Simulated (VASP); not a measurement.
LiMgBN2, 5 atoms in the cell. It takes space group I-4m2 (No. 119, tetragonal). The conventional cell has a = 3.809 Å, b = 3.809 Å, c = 8.890 Å, α = 90.00°, β = 90.00°, γ = 90.00°. Within 2.8 Å of Li (site symmetry -4m2) lie 4 N at 2.10 Å and 4 Mg at 2.69 Å. Within 2.8 Å of Mg (site symmetry -4m2) lie 4 N at 2.10 Å and 4 Li at 2.69 Å. B (site symmetry -4m2) has 2 N at 1.34 Å within 1.8 Å. N (site symmetry 2mm) has 1 B at 1.34 Å within 1.8 Å. 

```yaml
Program: VASP 6.6.1
Task: single point
Functional: PBE
Potentials_or_basis: VASP PAW PBE potentials, release 64 (Li_sv, Mg, B, N)
Cutoff: 750 eV
k_mesh: 8 × 8 × 8
Occupations: gaussian, width 0.02 eV
Spin: no spin polarisation
Dipole_correction: no
Further_INCAR_settings: ALGO = Normal; EDIFF = 1e-06; NBANDS = 17
```

Potentials or basis: VASP PAW PBE potentials, release 64 (Li_sv, Mg, B, N).

Run with:

```console
$ cat potpaw_PBE.64/Li_sv/POTCAR potpaw_PBE.64/Mg/POTCAR potpaw_PBE.64/B/POTCAR potpaw_PBE.64/N/POTCAR > POTCAR
$ mpirun -np 1 vasp_std > vasp.out
```

Hardware: 1 thread of Intel(R) Xeon(R) Processor (Emerald Rapids), with other jobs on the host.

Question: How long does it take, and how much memory?

Answer: Wall time 3.3 min on 1 thread of Intel(R) Xeon(R) Processor (Emerald Rapids), on a shared host, peak memory 0.41 GiB. Counts: scf iterations 14, k points 59.
